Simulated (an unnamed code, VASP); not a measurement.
Ni: VASP beside the unnamed code

```xyz
1
Lattice="0.0000 1.7320 1.7320 1.7320 0.0000 1.7320 1.7320 1.7320 0.0000" Properties=species:S:1:pos:R:3 pbc="T T T"
Ni    0.0000    0.0000    0.0000
```

Alike in both runs: functional revPBE; dispersion D3(BJ); k mesh 15 × 15 × 15; occupations fermi-dirac, width 0.05 eV; collinear spin.

The unnamed code relaxed the structure, and its values are those at the end. VASP's run is a single point on that final structure, the one shown.

|  | VASP | unnamed code |
| --- | --- | --- |
| version | VASP 6.6.1 | unnamed code |
| potentials or method | VASP PAW PBE potentials, release 64 (Ni), cutoff 520 eV | plane waves, PAW |
| valence electrons in the cell | 10 | 18 |

The unnamed code gave:

| Item | Value |
| --- | --- |
| pressure (GPa) | 0.0 |
| net moment per atom (μB) | 0.65 |
| size of the moment on the site where the two differ most (μB) | 0.69 |

Question: Estimate VASP's values.

Answer: Pressure (GPa): 0.0; net moment per atom (μB): 0.64; size of the moment on the site where the two differ most (μB): 0.65.

VASP's potentials were made for PBE, not for revPBE. Site moments also hang on the region over which each program counts them. VASP's potentials hold 10 valence electrons a cell and the unnamed code's 18, so a difference there can come from the potentials and not from the codes.
